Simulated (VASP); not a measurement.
# Sb in VASP: notebook, part 2 of 2

VASP 6.6.1. The steps go on from the part before.

## Step 4: Electric field gradients, PBE (the cell strained at random)

Input file INCAR:

```
SYSTEM = Sb
  ALGO = Normal
  EDIFF = 1E-8
  ENCUT = 520
  GGA = PE
  ISIF = 2
  ISMEAR = 0
  LASPH = .TRUE.
  LCHARG = .FALSE.
  LEFG = .TRUE.
  LREAL = .FALSE.
  LWAVE = .FALSE.
  NBANDS = 8
  NELM = 60
  PREC = Accurate
  SIGMA = 0.05
```

Input file KPOINTS:

```
k-points
0
G
  8 8 8
  0 0 0
```

Input file POSCAR:

```
Sb
1.0
    3.1488130000     -0.0335270000     -0.0271740000
   -0.0335270000      3.1743280000      0.0165460000
   -0.0271740000      0.0165460000      3.1575850000
Sb
1
Direct
    0.0013640000      0.0010940000     -0.0018370000
```

Potentials or basis: VASP PAW PBE potentials, release 64 (Sb).

Command:

```
cat potpaw_PBE.64/Sb/POTCAR > POTCAR
mpirun -np 1 vasp_std > vasp.out
```

OUTCAR:

```text
SYSTEM = Sb
   EDIFF = 1E-8
   ENCUT = 520
   GGA = PE
   ISIF = 2
   ISMEAR = 0
   LASPH = .TRUE.
   LREAL = .FALSE.
   NELM = 60
   PREC = Accurate

 ion  position               nearest neighbor table
   1  0.001  0.001  0.998-

  LATTYP: Found a triclinic cell.
 ALAT       =     3.1745481697
 B/A-ratio  =     1.4030214916
 C/A-ratio  =     1.7082654545
 COS(alpha) =     0.0027275367
[... 478 lines left out ...]
 -----------------------------------------------------------------------------------
    total drift:                                0.000000      0.000000     -0.000000

  FREE ENERGIE OF THE ION-ELECTRON SYSTEM (eV)
  ---------------------------------------------------
  free  energy   TOTEN  =        -4.0666584514 eV

  energy  without entropy=       -4.0657528686  energy(sigma->0) =       -4.06620566

 Electric field gradients (V/A^2)
---------------------------------------------------------------------
 ion       V_xx      V_yy      V_zz      V_xy      V_xz      V_yz
---------------------------------------------------------------------
   1       4.042    -2.778    -1.264    -6.655    -5.725     3.691
---------------------------------------------------------------------

 Electric field gradients after diagonalization (V/A^2)
 (convention: |V_zz| > |V_xx| > |V_yy|)
----------------------------------------------------------------------
 ion       V_xx      V_yy      V_zz     asymmetry (V_yy - V_xx)/ V_zz
----------------------------------------------------------------------
   1      -6.857    -4.834    11.690       0.173
----------------------------------------------------------------------

           NMR quadrupolar parameters

 Cq : quadrupolar parameter    Cq=e*Q*V_zz/h
 eta: asymmetry parameters     (V_yy - V_xx)/ V_zz
 Q  : nuclear electric quadrupole moment in mb (millibarn)
----------------------------------------------------------------------
 ion       Cq(MHz)       eta       Q (mb)
----------------------------------------------------------------------
   1       0.028       0.173       1.000
----------------------------------------------------------------------
```

stdout:

```text
POSCAR found type information on POSCAR Sb
 POSCAR found :  1 types and       1 ions
 scaLAPACK will be used
 LDA part: xc-table for (Slater+PW92), standard interpolation
 POSCAR, INCAR and KPOINTS ok, starting setup
 FFT: planning ... GRIDC
 FFT: planning ... GRID_SOFT
 FFT: planning ... GRID
 WAVECAR not read
 entering main loop
ion   1
     0.0000576     0.0035863    -0.0042840     0.0124640     0.0043009     0.0176133
     0.0000793     0.0035863    -0.0042840     0.0124640     0.0043009     0.0176133
     0.0001092     0.0035863    -0.0042840     0.0124640     0.0043009     0.0176133
     0.0001504     0.0035863    -0.0042840     0.0124640     0.0043009     0.0176133

     0.0000576     6.0883030    -3.3775969     1.0140231     5.2385227    -3.0728049
     0.0000793     6.0875791    -3.3772029     1.0139226     5.2379040    -3.0724808
     0.0001092     6.0864276    -3.3765766     1.0137637     5.2369201    -3.0719694
     0.0001504     6.0846037    -3.3755853     1.0135131     5.2353620    -3.0711661
```

Run time: 26 s. Hardware: 1 thread of Intel Xeon Platinum 8259CL at 2.50GHz (Skylake/Cascade Lake), shared host; peak memory 0.18 GiB.

Results:

```
Free energy                             : -4.0667 eV
Pressure                                : -2.3 GPa
Band gap on the k mesh                  : zero (an odd number of electrons rules out a gap without spin polarisation)
Largest electric field gradient by atom : Sb +11.7 V/Å²
```

Electric field gradients, principal values (V/Å²):
| atom | least | middle | greatest (by size) |
| --- | --- | --- | --- |
| 1 Sb | -4.834 | -6.857 | 11.690 |

Caveat: the cell differs from its parent crystal (the cell strained at random); without QUAD_EFG the Cq values of the log hold for a quadrupole moment of 1 mb, not for the nuclei; spin-orbit coupling is left out, which moves the levels of the heavy elements.

## Step 5: Single point, PBEsol

Input file POSCAR:

```
Sb
1.0
    3.1600000000      0.0000000000      0.0000000000
    0.0000000000      3.1600000000      0.0000000000
    0.0000000000      0.0000000000      3.1600000000
Sb
1
Direct
    0.0000000000      0.0000000000      0.0000000000
```

Input file INCAR.step1:

```
PREC = Accurate
ENCUT = 520
EDIFF = 1E-7
ISMEAR = -1
SIGMA = 0.05
LREAL = False
LASPH = True
NELM = 100
ALGO = Normal
ISIF = 2
LWAVE = False
LCHARG = True
GGA = PS
NBANDS = 8
```

Input file KPOINTS.step1:

```
regular mesh
0
Gamma
  8 8 8
```

Input file INCAR.step2:

```
PREC = Accurate
ENCUT = 520
EDIFF = 1E-7
ISMEAR = -5
SIGMA = 0.05
LREAL = False
LASPH = True
NELM = 100
ALGO = Normal
ISIF = 2
LWAVE = False
LCHARG = False
GGA = PS
LORBIT = 11
NBANDS = 8
NEDOS = 1001
ICHARG = 11
```

Input file KPOINTS.step2:

```
regular mesh
0
Gamma
  12 12 12
```

Command:

```
cat potpaw_PBE.64/Sb/POTCAR > POTCAR
cp INCAR.step1 INCAR
cp KPOINTS.step1 KPOINTS
mpirun -np 1 vasp_std > vasp.out
cp INCAR.step2 INCAR
cp KPOINTS.step2 KPOINTS
mpirun -np 1 vasp_std > vasp.out
```

It took 17 s on 1 thread of Intel Xeon Platinum 8259CL at 2.50GHz (Skylake/Cascade Lake), shared host; peak memory 0.14 GiB.

Results (log left out):

- Valence electrons inside the program's atomic spheres: Sb 2.34

Levels at points of the mesh, in eV from the Fermi level:
| k point | band 1 | band 2 | band 3 | band 4 | band 5 | band 6 | band 7 |
| --- | --- | --- | --- | --- | --- | --- | --- |
| (0.00, 0.00, 0.00) | -11.99 | 3.12 | 3.12 | 3.12 | 6.89 | 6.89 | 7.79 |
| (0.50, 0.00, 0.00) | -9.76 | -5.22 | 4.95 | 4.95 | 8.90 | 10.36 | 11.06 |
| (0.50, 0.50, 0.00) | -7.43 | -3.30 | -3.30 | 2.32 | 6.78 | 12.44 | 13.07 |
| (0.50, 0.50, 0.50) | -4.87 | -1.50 | -1.50 | -1.50 | 4.89 | 4.89 | 4.89 |

Caveat: the PAW data sets were made with another functional, which shifts forces and pressure a little; spin-orbit coupling is left out, which moves the levels of the heavy elements; tetrahedron occupations give inexact forces and stress in metals.

## Step 6: Elastic constants, PBEsol

Input file INCAR:

```
SYSTEM = Sb
PREC     = Accurate       ! precision mode
ENCUT    = 600            ! plane-wave cutoff, eV
EDIFF    = 1E-8           ! SCF threshold, eV
ISMEAR   = -1             ! smearing method
SIGMA    = 0.05           ! smearing width, eV
LREAL    = .False.        ! projectors in reciprocal space
LASPH    = .True.         ! aspherical terms in the spheres
NELM     = 60             ! most SCF steps
ALGO     = Normal         ! electronic algorithm
ISIF     = 3              ! what is computed and relaxed
LWAVE    = .False.        ! write WAVECAR
LCHARG   = .True.         ! write CHGCAR
GGA      = PS             ! functional
NBANDS   = 8              ! bands
IBRION   = 6              ! ionic algorithm
NFREE    = 2            
POTIM    = 0.015          ! step
NSW      = 1              ! ionic steps
```

Input file KPOINTS:

```
regular mesh
0
Gamma
  6 6 6
  0 0 0
```

POSCAR is that of step 5.

Potentials or basis: VASP PAW PBE potentials, release 64 (Sb).

Command:

```
cat potpaw_PBE.64/Sb/POTCAR > POTCAR
mpirun -np 1 vasp_std > vasp.out
```

OUTCAR:

```text
SYSTEM = Sb
   PREC = Accurate
   ENCUT = 600
   EDIFF = 1E-8
   ISMEAR = -1
   LREAL = .False.
   LASPH = .True.
   NELM = 60
   ISIF = 3
   GGA = PS
   IBRION = 6
   NFREE = 2
   POTIM = 0.015
   NSW = 1

 ion  position               nearest neighbor table
   1  0.000  0.000  0.000-

  LATTYP: Found a simple cubic cell.
 ALAT       =     3.1600000000

  Lattice vectors:

 A1 = (   3.1600000000,   0.0000000000,   0.0000000000)
 A2 = (   0.0000000000,   3.1600000000,   0.0000000000)
 A3 = (   0.0000000000,   0.0000000000,   3.1600000000)

Analysis of symmetry for initial positions (statically):
=====================================================================
 Subroutine PRICEL returns:
 Original cell was already a primitive cell.

 Routine SETGRP: Setting up the symmetry group for a
 simple cubic supercell.

 Subroutine GETGRP returns: Found 48 space group operations
 (whereof 48 operations were pure point group operations)
 out of a pool of 48 trial point group operations.

The static configuration has the point symmetry O_h .

Analysis of symmetry for dynamics (positions and initial velocities):
=====================================================================
 Subroutine PRICEL returns:
 Original cell was already a primitive cell.

 Routine SETGRP: Setting up the symmetry group for a
 simple cubic supercell.

 Subroutine GETGRP returns: Found 48 space group operations
 (whereof 48 operations were pure point group operations)
 out of a pool of 48 trial point group operations.

The dynamic configuration has the point symmetry O_h .
[... 331 lines left out ...]
 cond. band min:       6.6043421003   @ k =   0.1667   0.1667   0.0000
 fundamental gap:      0.1647581817
 Fermi energy:         6.5242904134

 k-point     1 :       0.0000    0.0000    0.0000
  band No.  band energies     occupation
      1      -5.6668      2.00000
      2       9.4322      0.00000
      3       9.4322      0.00000
      4       9.4322      0.00000
      5      13.2051      0.00000
      6      13.2051      0.00000
      7      14.1044      0.00000
      8      23.7363      0.00000
[... 235 lines left out ...]
  FREE ENERGIE OF THE ION-ELECTRON SYSTEM (eV)
  ---------------------------------------------------
  free  energy   TOTEN  =        -4.5239723933 eV

  energy  without entropy=       -4.5184574740  energy(sigma->0) =       -4.52121493

 INTERNAL STRAIN TENSORS FROM STRAINED CELLS
 ============================================

 INTERNAL STRAIN TENSOR FOR ION    1 for displacements in x,y,z  (eV/Angst):
          X           Y           Z          XY          YZ          ZX
  --------------------------------------------------------------------------------
  x     0.00000     0.00000     0.00000     0.00000     0.00000     0.00000
  y     0.00000     0.00000     0.00000     0.00000     0.00000     0.00000
  z     0.00000     0.00000     0.00000     0.00000     0.00000     0.00000

 INTERNAL STRAIN TENSORS FROM DISPLACED ATOMS
 ============================================

 INTERNAL STRAIN TENSOR FOR ION    1 for displacements in x,y,z  (eV/Angst):
          X           Y           Z          XY          YZ          ZX
  --------------------------------------------------------------------------------
  x     0.00000     0.00000     0.00000     0.00000     0.00000     0.00000
  y     0.00000     0.00000     0.00000     0.00000     0.00000     0.00000
  z     0.00000     0.00000     0.00000     0.00000     0.00000     0.00000

 Eigenvectors and eigenvalues of the dynamical matrix
 ----------------------------------------------------

   1 f/i=    0.000000 THz     0.000000 2PiTHz    0.000000 cm-1     0.000000 meV
             X         Y         Z           dx          dy          dz
      0.000000  0.000000  0.000000     1.000000    0.000000    0.000000

   2 f/i=    0.000000 THz     0.000000 2PiTHz    0.000000 cm-1     0.000000 meV
             X         Y         Z           dx          dy          dz
      0.000000  0.000000  0.000000     0.000000    1.000000    0.000000

   3 f/i=    0.000000 THz     0.000000 2PiTHz    0.000000 cm-1     0.000000 meV
             X         Y         Z           dx          dy          dz
      0.000000  0.000000  0.000000     0.000000    0.000000    1.000000

--------------------------------------------------------------------------------------------------------

 ELASTIC MODULI CONTR FROM IONIC RELAXATION (kBar)
 Direction    XX          YY          ZZ          XY          YZ          ZX
 --------------------------------------------------------------------------------
 XX           0.0000      0.0000      0.0000      0.0000      0.0000      0.0000
 YY           0.0000      0.0000      0.0000      0.0000      0.0000      0.0000
 ZZ           0.0000      0.0000      0.0000      0.0000      0.0000      0.0000
 XY           0.0000      0.0000      0.0000      0.0000      0.0000      0.0000
 YZ           0.0000      0.0000      0.0000      0.0000      0.0000      0.0000
 ZX           0.0000      0.0000      0.0000      0.0000      0.0000      0.0000
 --------------------------------------------------------------------------------

 TOTAL ELASTIC MODULI (kBar)
 Direction    XX          YY          ZZ          XY          YZ          ZX
 --------------------------------------------------------------------------------
 XX         825.5308    247.7072    247.7072     -0.0000     -0.0000      0.0000
 YY         247.7072    825.5308    247.7072      0.0000     -0.0000     -0.0000
 ZZ         247.7072    247.7072    825.5308     -0.0000      0.0000      0.0000
 XY          -0.0000      0.0000     -0.0000    150.4296      0.0000      0.0000
 YZ          -0.0000     -0.0000      0.0000      0.0000    150.4296      0.0000
 ZX           0.0000     -0.0000      0.0000      0.0000      0.0000    150.4296
 --------------------------------------------------------------------------------
```

stdout:

```text
POSCAR found type information on POSCAR Sb
 POSCAR found :  1 types and       1 ions
 scaLAPACK will be used
 -----------------------------------------------------------------------------
|                                                                             |
|                                                                             |
|     You enforced a specific xc type in the INCAR file but a different       |
|     I HOPE YOU KNOW WHAT YOU ARE DOING!                                     |
|                                                                             |
 -----------------------------------------------------------------------------

 LDA part: xc-table for (Slater+PW92), standard interpolation
 POSCAR, INCAR and KPOINTS ok, starting setup
 FFT: planning ... GRIDC
 FFT: planning ... GRID_SOFT
 FFT: planning ... GRID
 WAVECAR not read
 entering main loop
 Found     1 degrees of freedom:
 Adding 6 more for cell shape distortion
 Finite differences POTIM= 0.01500 DOF=   7
 bond charge predicted
 Finite differences progress:
 bond charge predicted
 Finite differences progress:
 bond charge predicted
 Finite differences progress:
 bond charge predicted
 Finite differences progress:
 bond charge predicted
 Finite differences progress:
 bond charge predicted
 Finite differences progress:
 bond charge predicted
 Finite differences progress:
 bond charge predicted
 Finite differences progress:
 bond charge predicted
 Finite differences progress:
 bond charge predicted
 Finite differences progress:
 bond charge predicted
 Finite differences progress:
 bond charge predicted
 Finite differences progress:
 bond charge predicted
 Finite differences progress:
 bond charge predicted
 Finite differences progress:
```

It took 2.6 min on 1 thread of Intel Xeon Platinum 8259CL at 2.50GHz (Skylake/Cascade Lake), shared host; peak memory 0.19 GiB.

Results:

| Property | Result |
| --- | --- |
| Elastic constants C11, C12, C44 | 79, 21, 15 GPa |
| Voigt bulk modulus | 40 GPa |

Elastic tensor in Voigt notation (GPa, in the Cartesian axes of the cell as first typed):
```
79 21 21  0  0  0
21 79 21  0  0  0
21 21 79  0  0  0
 0  0  0 15  0  0
 0  0  0  0 15  0
 0  0  0  0  0 15
```

Clamped-ion elastic tensor (GPa):
```
79 21 21  0  0  0
21 79 21  0  0  0
21 21 79  0  0  0
 0  0  0 15  0  0
 0  0  0  0 15  0
 0  0  0  0  0 15
```

Note on the elastic constants: the cell is under a tension of 3.8 GPa (a pressure of −3.8 GPa), the mean of the first three numbers on OUTCAR's first "in kB" line. With IBRION = 6, VASP's tables follow a convention in which the nine constants of the upper-left block (C11, C12, …, C33) lack the cell's pressure, while stability, moduli and sound speeds follow from the slopes of stress against strain, which include it. So 3.8 GPa was taken from those nine, and the others, such as C44, are unchanged. That makes C11 79 GPa in place of 83, and the Voigt bulk modulus 40 GPa in place of 44. The table in the OUTCAR excerpt is as VASP printed it.

Caveat: the cell is under stress, which shifts elastic constants; the PAW data sets were made with another functional, which shifts forces and pressure a little; spin-orbit coupling is left out, which moves the levels of the heavy elements.
